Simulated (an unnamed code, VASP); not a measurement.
**Be: VASP beside the unnamed code**

```
Be
1.0
     2.21420    0.00000    0.00000
    -1.10710    1.91755    0.00000
     0.00000    0.00000    3.50011
Be
2
Direct
  0.31242 0.66667 0.25000
  0.68758 0.33333 0.75000
```

Change from the starting cell: mode 4 frozen in at -0.046 Å and mode 5 at +0.000 Å (largest displacements).

Alike in both runs: task single point; functional PBE; dispersion D3(BJ); k mesh 24 × 24 × 12; occupations gaussian, width 0.15 eV; no spin polarisation.

|  | VASP | unnamed code |
| --- | --- | --- |
| version | VASP 6.6.1 | unnamed code |
| potentials or method | VASP PAW PBE potentials, release 64 (Be) | scalar-relativistic, plane waves, PAW |
| plane-wave cutoff (eV) | 520 | 520 |
| valence electrons in the cell | 4 | 4 |

```tsv
	VASP	unnamed code	unnamed code less VASP
gap on the k mesh at the Fermi level (eV)	none	none	-
pressure (GPa)	0.4	0.2	-0.20
traceless stress, the component that is largest in VASP (GPa)	3.07	3.06	-0.013
rms of the force components (eV/Å)	0.209	0.209	0.0000
```

Atom by atom the forces differ by 0.000 eV/Å (rms over components). A gap of «none» marks a metal or a gap that the smearing closes.

Run times:

- unnamed code: 15 s of wall time on 1 thread of an Arm Neoverse V1, started by `dft run input.yaml --threads 1 --pin off --max-ram 2048MiB --backend cpu --events-out ev --progress --plain --runs-dir out`.

Each run was timed once on a host shared with other jobs, which can slow it. A run may also have computed things that aren't shown. The unnamed code was a development build.
